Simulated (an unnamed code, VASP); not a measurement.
**One calculation of BP, two programs**

```
CELL_PARAMETERS angstrom
0.05392 2.25419 2.25419
2.25419 0.05392 2.25419
2.25419 2.25419 0.05392
ATOMIC_POSITIONS crystal
B 0.00107 0.00107 0.00107
P 0.24893 0.24893 0.24893
```

Change from the starting cell: epitaxial_111 strain -3.0%.

Alike in both runs: task single point; functional r2SCAN; k mesh 10 × 10 × 10; no spin polarisation.

```csv
,VASP,unnamed code
version,VASP 6.6.1,unnamed code
potentials or method,"VASP PAW PBE potentials, release 64 (B, P)","plane waves, PAW"
plane-wave cutoff (eV),520,500
occupations,"gaussian, width 0.01 eV",fixed
valence electrons in the cell,8,8
```

|  | VASP | unnamed code | unnamed code less VASP |
| --- | --- | --- | --- |
| gap on the k mesh at the Fermi level (eV) | 1.16 | 1.13 | -0.030 |
| pressure (GPa) | 9.9 | 10.5 | +0.58 |
| traceless stress, the component that is largest in VASP (GPa) | -5.27 | -5.26 | +0.014 |
| rms of the force components (eV/Å) | 0.005 | 0.002 | -0.0032 |

VASP's potentials were made for PBE, not for r2SCAN. Atom by atom the forces differ by 0.003 eV/Å (rms over components).

Time and hardware:

- unnamed code: 2.7 s of wall time on 2 threads of an AMD EPYC 7R13 (Zen 3), started by `dft run input.yaml --threads 2 --pin off --max-ram 29491MiB --backend cpu --events-out ev --progress --plain --runs-dir out`.

Each time is that of a single run on a host shared with other jobs, which can slow it. A time includes anything else that the run computed. The unnamed code was a development build.
